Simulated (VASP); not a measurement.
# Ge (Fd-3m) in VASP: settings compared

Ge is run at these levels: PBEsol, r2SCAN; tasks: single point.

Everything below comes from runs of VASP 6.6.1. Logs are shortened: lines on timing, memory, paths and dates and some standing lists are left out, and cuts for length are marked.

### Step 1. The cell of the first run

It takes space group Fd-3m (No. 227, cubic). The conventional cell has a = 5.676 Å, b = 5.676 Å, c = 5.676 Å, α = 90.00°, β = 90.00°, γ = 90.00°. Within 3.2 Å of Ge (site symmetry -43m) lie 4 Ge at 2.46 Å.

### Step 2. Single point, PBEsol

The input, INCAR:

```
SYSTEM = Ge
ALGO = Normal ; EDIFF = 1E-6
ENCUT = 520 ; GGA = PS
ISIF = 2 ; ISMEAR = 0
LASPH = .True. ; LCHARG = .True.
LELF = .True. ; LREAL = .False.
LVHAR = .True. ; LWAVE = .False.
NBANDS = 21 ; NELM = 80
PREC = Accurate ; SIGMA = 0.1
```

The input, KPOINTS:

```
k-points
0
Gamma
  12 12 12
  0 0 0
```

The input, POSCAR:

```
Ge
1.0
    0.0000000000      2.8377960841      2.8377960841
    2.8377960841      0.0000000000      2.8377960841
    2.8377960841      2.8377960841      0.0000000000
Ge
2
Direct
    0.7500000000      0.7500000000      0.7500000000
    0.5000000000      0.5000000000      0.5000000000
```

Potentials or basis: VASP PAW PBE potentials, release 64 (Ge_d).

The run is started by

```bash
cat potpaw_PBE.64/Ge_d/POTCAR > POTCAR
mpirun -np 1 vasp_std > vasp.out
```

OUTCAR:

```text
SYSTEM = Ge
   EDIFF = 1E-6
   ENCUT = 520
   GGA = PS
   ISIF = 2
   ISMEAR = 0
   LASPH = .True.
   LREAL = .False.
   NELM = 80
   PREC = Accurate

 ion  position               nearest neighbor table
   1  0.750  0.750  0.750-   2 2.46   2 2.46   2 2.46   2 2.46
   2  0.500  0.500  0.500-   1 2.46   1 2.46   1 2.46   1 2.46

  LATTYP: Found a face centered cubic cell.
 ALAT       =     5.6755921682

  Lattice vectors:

 A1 = (   0.0000000000,   2.8377960841,   2.8377960841)
 A2 = (   2.8377960841,   0.0000000000,   2.8377960841)
 A3 = (   2.8377960841,   2.8377960841,   0.0000000000)

Analysis of symmetry for initial positions (statically):
=====================================================================
 Subroutine PRICEL returns:
 Original cell was already a primitive cell.

 Routine SETGRP: Setting up the symmetry group for a
 face centered cubic supercell.

 Subroutine GETGRP returns: Found 48 space group operations
 (whereof 24 operations were pure point group operations)
 out of a pool of 48 trial point group operations.

The static configuration has the point symmetry T_d .
 The point group associated with its full space group is O_h .

Analysis of symmetry for dynamics (positions and initial velocities):
=====================================================================
 Subroutine PRICEL returns:
 Original cell was already a primitive cell.

 Routine SETGRP: Setting up the symmetry group for a
 face centered cubic supercell.

 Subroutine GETGRP returns: Found 48 space group operations
 (whereof 24 operations were pure point group operations)
 out of a pool of 48 trial point group operations.

The dynamic configuration has the point symmetry T_d .
 The point group associated with its full space group is O_h .

 Subroutine INISYM returns: Found 48 space group operations
 (whereof 24 operations are pure point group operations),
 and found     1 'primitive' translations

----------------------------------------------------------------------------------------

                                     Primitive cell

  volume of cell :      45.7060

  direct lattice vectors                    reciprocal lattice vectors
     0.000000000  2.837796084  2.837796084    -0.176193069  0.176193069  0.176193069
     2.837796084  0.000000000  2.837796084     0.176193069 -0.176193069  0.176193069
     2.837796084  2.837796084  0.000000000     0.176193069  0.176193069 -0.176193069

  length of vectors
     4.013249709  4.013249709  4.013249709     0.305175347  0.305175347  0.305175347

  position of ions in fractional coordinates (direct lattice)
     0.750000000  0.750000000  0.750000000
     0.500000000  0.500000000  0.500000000

  ion indices of the primitive-cell ions
   primitive index   ion index
                 1           1
                 2           2

----------------------------------------------------------------------------------------

 KPOINTS: k-points

Automatic generation of k-mesh.
 Grid dimensions read from file:
 generate k-points for:   12   12   12

 Generating k-lattice:

  Cartesian coordinates                     Fractional coordinates (reciprocal lattice)
    -0.014682756  0.014682756  0.014682756     0.083333333  0.000000000  0.000000000
     0.014682756 -0.014682756  0.014682756     0.000000000  0.083333333  0.000000000
     0.014682756  0.014682756 -0.014682756     0.000000000  0.000000000  0.083333333

  Length of vectors
     0.025431279  0.025431279  0.025431279

  Shift w.r.t. Gamma in fractional coordinates (k-lattice)
     0.000000000  0.000000000  0.000000000

 Subroutine IBZKPT returns following result:
 ===========================================

 Found     72 irreducible k-points:

 Following reciprocal coordinates:
            Coordinates               Weight
  0.000000  0.000000  0.000000      1.000000
  0.083333  0.000000  0.000000      8.000000
  0.166667  0.000000  0.000000      8.000000
  0.250000  0.000000  0.000000      8.000000
  0.333333  0.000000  0.000000      8.000000
  0.416667  0.000000  0.000000      8.000000
[... 16 lines left out ...]
  0.500000  0.166667  0.000000     24.000000
 -0.416667  0.166667  0.000000     24.000000
 [... further k-points ...]
   k-points           NKPTS =     72   k-points in BZ     NKDIM =     72   number of bands    NBANDS=     21
   number of dos      NEDOS =    301   number of ions     NIONS =      2
   total plane-waves  NPLWV =  27000
   dimension x,y,z NGX =    30 NGY =   30 NGZ =   30
   dimension x,y,z NGXF=    60 NGYF=   60 NGZF=   60
   ions per type =               2
   NGX,Y,Z   is equivalent  to a cutoff of  12.43, 12.43, 12.43 a.u.
   NGXF,Y,Z  is equivalent  to a cutoff of  24.85, 24.85, 24.85 a.u.
 SYSTEM =  Ge
   PREC   = accura    normal or accurate (medium, high low for compatibility)
   ISTART =      0    job   : 0-new  1-cont  2-samecut
   ICHARG =      2    charge: 1-file 2-atom 10-const
   ISPIN  =      1    spin polarized calculation?
   LNONCOLLINEAR =      F non collinear calculations
   LSORBIT =      F    spin-orbit coupling
   LASPH  =      T    aspherical Exc in radial PAW
   ENCUT  =  520.0 eV  38.22 Ry    6.18 a.u.   7.46  7.46  7.46*2*pi/ulx,y,z
   NELM   =     80;   NELMIN=  2; NELMDL= -5     # of ELM steps
   EDIFF  = 0.1E-05   stopping-criterion for ELM
   LREAL  =      F    real-space projection
   EDIFFG = 0.1E-04   stopping-criterion for IOM
   NSW    =      0    number of steps for IOM
   IBRION =     -1    ionic relax: 0-MD 1-quasi-New 2-CG
   NFREE  =      0    steps in history (QN), initial steepest desc. (CG)
   ISIF   =      2    stress and relaxation
   ISYM   =      2    0-nonsym 1-usesym 2-fastsym
   POTIM  = 0.5000    time-step for ionic-motion
   TEBEG  =    0.0;   TEEND  =   0.0 temperature during run
   PSTRESS=    0.0 pullay stress
   NELECT =      28.0000    total number of electrons
   NUPDOWN=      -1.0000    fix difference up-down
   EMIN   =  10.00;   EMAX   =-10.00  energy-range for DOS
   EFERMI =   0.00;   METHOD = LEGACY
   ISMEAR =     0;   SIGMA  =   0.10  broadening in eV -4-tet -1-fermi 0-gaus
   EFERMI_NEDOS =   21; number of points for ismear=-14 and -15
   IALGO  =     38    algorithm
   IMIX   =      4    mixing-type and parameters
     AMIX     =   0.40;   BMIX     =  1.00
     AMIX_MAG =   1.60;   BMIX_MAG =  1.00
  volume/ion in A,a.u.               =      22.85       154.22
  Fermi-wavevector in a.u.,A,eV,Ry     =   1.390389  2.627454 26.302532  1.933182
  Thomas-Fermi vector in A             =   2.514329
   LORBIT       =      0    0 simple, 1 ext, 2 COOP (PROOUT), +10 PAW based schemes
   GGA     = PS    functional components
   LHFCALC =     F    Hartree Fock is set to
   AEXX    =    0.0000 exact exchange contribution
   IVDW    =     0    specifies the selected vdW correction
   LEPSILON=     F    determine dielectric tensor
   LRPA    =     F    only Hartree local field effects (RPA)
 non-spin polarized calculation
 Gauss-broadening in eV      SIGMA  =   0.10
  energy-cutoff  :      520.00
  volume of cell :       45.71
 maximum number of plane-waves:      1248
 NGX is ok and might be reduce to    30
   NGX = 15   NGY = 15   NGZ = 15

 number of electron      28.0000014 magnetization

 Free energy of the ion-electron system (eV)
  ---------------------------------------------------
  ext. energy  EPLUGINS =         0.00000000
  ---------------------------------------------------
  free energy    TOTEN  =        -9.87378499 eV

  energy without entropy =       -9.87353382  energy(sigma->0) =       -9.87365940

 E-fermi :   4.7789     XC(G=0): -10.0842

 val. band max:        4.7699861026   @ k =   0.0000   0.0000   0.0000
 cond. band min:       4.8641821410   @ k =   0.5000   0.0000   0.0000
 fundamental gap:      0.0941960385
 Fermi energy:         4.7789116689

 k-point     1 :       0.0000    0.0000    0.0000
  band No.  band energies     occupation
      1     -19.9800      2.00000
      2     -19.9800      2.00000
      3     -19.9800      2.00000
      4     -19.9442      2.00000
      5     -19.9442      2.00000
      6     -19.7371      2.00000
[... 13 lines left out ...]
     20      14.2250      0.00000
     21      14.2250      0.00000

 k-point     2 :       0.0833    0.0000    0.0000
  band No.  band energies     occupation
      1     -19.9842      2.00000
      2     -19.9842      2.00000
      3     -19.9789      2.00000
      4     -19.9385      2.00000
      5     -19.9385      2.00000
      6     -19.7439      2.00000
[... 13 lines left out ...]
     20      13.6299      0.00000
     21      13.6299      0.00000

 k-point     3 :       0.1667    0.0000    0.0000
  band No.  band energies     occupation
      1     -19.9917      2.00000
      2     -19.9917      2.00000
      3     -19.9758      2.00000
      4     -19.9271      2.00000
      5     -19.9271      2.00000
      6     -19.7540      2.00000
[... 13 lines left out ...]
     20      13.0615      0.00000
     21      13.0615      0.00000

 k-point     4 :       0.2500    0.0000    0.0000
  band No.  band energies     occupation
      1     -19.9978      2.00000
      2     -19.9978      2.00000
      3     -19.9715      2.00000
      4     -19.9162      2.00000
      5     -19.9162      2.00000
      6     -19.7625      2.00000
[... 13 lines left out ...]
     20      13.0378      0.00000
     21      13.0378      0.00000

 k-point     5 :       0.3333    0.0000    0.0000
  band No.  band energies     occupation
      1     -20.0017      2.00000
      2     -20.0017      2.00000
      3     -19.9671      2.00000
      4     -19.9083      2.00000
      5     -19.9083      2.00000
      6     -19.7681      2.00000
[... 13 lines left out ...]
     20      13.6748      0.00000
     21      13.6749      0.00000
[... 382 lines left out ...]
     20      14.3306      0.00000
     21      14.9938      0.00000

 k-point    22 :       0.4167    0.1667    0.0000
  band No.  band energies     occupation
      1     -20.0164      2.00000
      2     -20.0040      2.00000
      3     -19.9569      2.00000
      4     -19.8985      2.00000
      5     -19.8782      2.00000
      6     -19.8139      2.00000
[... 13 lines left out ...]
     20      14.8595      0.00000
     21      15.8568      0.00000

 k-point    23 :       0.5000    0.1667    0.0000
  band No.  band energies     occupation
      1     -20.0203      2.00000
      2     -20.0075      2.00000
      3     -19.9462      2.00000
      4     -19.8899      2.00000
      5     -19.8817      2.00000
      6     -19.8071      2.00000
[... 13 lines left out ...]
     20      15.6250      0.00000
     21      15.9139      0.00000

 k-point    24 :      -0.4167    0.1667    0.0000
  band No.  band energies     occupation
      1     -20.0205      2.00000
      2     -20.0099      2.00000
      3     -19.9406      2.00000
      4     -19.8908      2.00000
      5     -19.8836      2.00000
      6     -19.7938      2.00000
[... 13 lines left out ...]
     20      14.3705      0.00000
     21      14.9455      0.00000

 [... further k-points ...]

------------------------ aborting loop because EDIFF is reached ----------------------------------------

  FORCE on cell =-STRESS in cart. coord.  units (eV):
  Direction    XX          YY          ZZ          XY          YZ          ZX
  --------------------------------------------------------------------------------------
  -------------------------------------------------------------------------------------
  Total       -0.0235724     -0.0235724     -0.0235724     -0.0000000      0.0000000     -0.0000000
  in kB       -0.8263063     -0.8263063     -0.8263063     -0.0000000      0.0000000     -0.0000000
  external PRESSURE =      -0.8263063 kB  Pullay stress =       0.0000000 kB

 VOLUME and BASIS-vectors are now :
 -----------------------------------------------------------------------------
  energy-cutoff  :      520.00
  volume of cell :       45.71
      direct lattice vectors                 reciprocal lattice vectors
     0.000000000  2.837796084  2.837796084    -0.176193069  0.176193069  0.176193069
     2.837796084  0.000000000  2.837796084     0.176193069 -0.176193069  0.176193069
     2.837796084  2.837796084  0.000000000     0.176193069  0.176193069 -0.176193069

 POSITION                                       TOTAL-FORCE (eV/Angst)
 -----------------------------------------------------------------------------------
      4.25669      4.25669      4.25669        -0.000000     -0.000000     -0.000000
      2.83780      2.83780      2.83780         0.000000      0.000000      0.000000
 -----------------------------------------------------------------------------------
    total drift:                                0.000000     -0.000000     -0.000000

  FREE ENERGIE OF THE ION-ELECTRON SYSTEM (eV)
  ---------------------------------------------------
  free  energy   TOTEN  =        -9.8737849864 eV

  energy  without entropy=       -9.8735338171  energy(sigma->0) =       -9.87365940
```

It took 27 s on 1 thread of Intel Xeon 6975P-C (Granite Rapids), shared host; peak memory 0.19 GiB.

What came out:

```yaml
Free_energy: -9.8738 eV
Pressure: -0.1 GPa
Band_gap_on_the_k_mesh: zero (filled and empty bands touch)
```

Caveat: semilocal functionals underestimate gaps, so a narrow gap can read as zero; the PAW data sets were made with another functional, which shifts forces and pressure a little.

### Step 3. Single point, r2SCAN

POSCAR is that of step 2.

The input, INCAR.step1:

```
SYSTEM = Ge
ALGO = Normal
EDIFF = 1E-4
ENCUT = 520
GGA = PE
ISMEAR = 0
LASPH = .True.
LCHARG = .False.
LREAL = .False.
LWAVE = .True.
NBANDS = 21
NELM = 80
PREC = Accurate
SIGMA = 0.1
```

The input, INCAR.step2:

```
SYSTEM = Ge
ALGO = Normal
EDIFF = 1E-7
ENCUT = 520
ISIF = 2
ISMEAR = 0
ISTART = 1
LASPH = .True.
LCHARG = .True.
LELF = .True.
LMIXTAU = .True.
LREAL = .False.
LVHAR = .True.
LWAVE = .False.
METAGGA = R2SCAN
NBANDS = 21
NELM = 80
PREC = Accurate
SIGMA = 0.1
```

KPOINTS is that of step 2.

Potentials or basis: VASP PAW PBE potentials, release 64 (Ge_d).

The run is started by

```bash
cat potpaw_PBE.64/Ge_d/POTCAR > POTCAR
cp INCAR.step1 INCAR
mpirun -np 1 vasp_std > vasp.out
cp INCAR.step2 INCAR
mpirun -np 1 vasp_std > vasp.out
```

Wall time 1.8 min (1 thread of Intel Xeon 6975P-C (Granite Rapids), shared host); peak memory 0.2 GiB.

It converged, with:

| Property | Result |
| --- | --- |
| Free energy | -27.7444 eV |
| Pressure | 0.0 GPa |
| Band gap on the k mesh | 0.31 eV |

Levels at points of the mesh, in eV from the valence-band top:
| k point | band 11 | band 12 | band 13 | band 14 | band 15 | band 16 | band 17 | band 18 |
| --- | --- | --- | --- | --- | --- | --- | --- | --- |
| (0.00, 0.00, 0.00) | -13.23 | 0.00 | 0.00 | 0.00 | 0.31 | 2.71 | 2.71 | 2.71 |
| (0.50, 0.00, 0.00) | -11.06 | -7.82 | -1.47 | -1.47 | 0.41 | 3.99 | 3.99 | 7.65 |
| (0.50, 0.50, 0.00) | -9.18 | -9.18 | -3.19 | -3.19 | 0.98 | 0.98 | 10.02 | 10.02 |

Caveat: the PAW data sets were made with another functional, which shifts forces and pressure a little.
